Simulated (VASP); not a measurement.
Here is a VASP 6.6.1 calculation.

The input INCAR:

```
PREC = Accurate
ENCUT = 520
EDIFF = 1E-6
ISMEAR = -1
SIGMA = 0.1
LREAL = F
LASPH = T
NELM = 80
ALGO = Normal
ISIF = 2
LWAVE = F
LCHARG = F
GGA = B5
ALDAX = 1.0
AGGAX = 1.0
AGGAC = 1.0
ALDAC = 0.0
NBANDS = 19
```

Contents of KPOINTS:

```
regular mesh
0
Gamma
  17 17 9
```

File POSCAR:

```
Cr
1.0
   -1.7871598457      1.7871228142      1.2215121904
    1.7871228142     -1.7871598457      1.2215121904
    2.8980688225      2.8980688225     -1.2215800136
Cr
2
Direct
    0.9999954276      0.0000045724      0.0000000000
    0.7500045724      0.2499954276      0.5000000000
```

Potentials or basis: VASP PAW PBE potentials, release 64 (Cr_pv).

Command:

```bash
$ cat potpaw_PBE.64/Cr_pv/POTCAR > POTCAR
$ mpirun -np 1 vasp_std > vasp.out
```

Task: Estimate the pressure.

Result: -8.1 GPa.

Task: Predict the band gap on the k mesh.

Result: Zero (bands 12 and 13 overlap by 0.92 eV).

Stress tensor (GPa, compression positive):
```
-8.14 -0.30  0.00
-0.30 -8.14  0.00
 0.00  0.00 -8.11
```

Caveat: the cell stands under tension; the PAW data sets were made with another functional, which shifts forces and pressure a little; the run has no spin polarisation. Spin polarisation is off, so any magnetic state and its effect on volume and gap are missing.

Cost: the BLYP single point behind this (2 atoms in its input) took 3.8 min (wall time) on one MPI rank of Intel Xeon 8481C. The host was shared with other jobs, which can slow a run.
